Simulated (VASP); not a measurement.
A run of VASP 6.6.1 is set up as follows.

File INCAR:

```
PREC = Accurate ; ENCUT = 520
EDIFF = 1E-8 ; ISMEAR = -1
SIGMA = 0.05 ; LREAL = False
LASPH = True ; NELM = 100
ALGO = Normal ; ISIF = 2
LWAVE = False ; LCHARG = False
GGA = PE ; LEFG = True
NBANDS = 11
```

File KPOINTS:

```
regular mesh
0
Gamma
  13 13 13
```

The input POSCAR:

```
Si
1.0
    0.0000000000      2.7349159646      2.7349159646
    2.7349159646      0.0000000000      2.7349159646
    2.7349159646      2.7349159646      0.0000000000
Si
2
Direct
    0.0000000000      0.0000000000      0.0310258162
    0.2500000000      0.2500000000      0.2500000000
```

Potentials or basis: VASP PAW PBE potentials, release 64 (Si).

Launch:

```sh
$ cat potpaw_PBE.64/Si/POTCAR > POTCAR
$ mpirun -np 1 vasp_std > vasp.out
```

**Question.** Estimate the band gap on the k mesh.

**Answer.** Zero (bands 4 and 5 overlap by 0.06 eV).

**Question.** Predict the pressure.

**Answer.** 0.4 GPa.

**Question.** What does it give for the largest force?

**Answer.** 1.572 eV/Å.

Stress tensor (GPa, compression positive):
```
0.26 0.57 3.05
0.57 0.26 3.05
3.05 3.05 0.71
```

Caveat: the cell differs from its parent crystal (atom 1 (Si) moved by [0.084853, 0.084853, 0.0] A); semilocal functionals underestimate gaps, and a narrow one can read as zero; without QUAD_EFG the Cq values of the log hold for a quadrupole moment of 1 mb, not for the nuclei; forces of over 1 eV/Å act on the atoms, so gaps and moduli don't describe the material at rest.

The VASP run behind this (2 atoms in its input) took 3.4 min on one MPI rank of AMD EPYC 9R14 (Zen 4). The host was shared, so the time is rough.
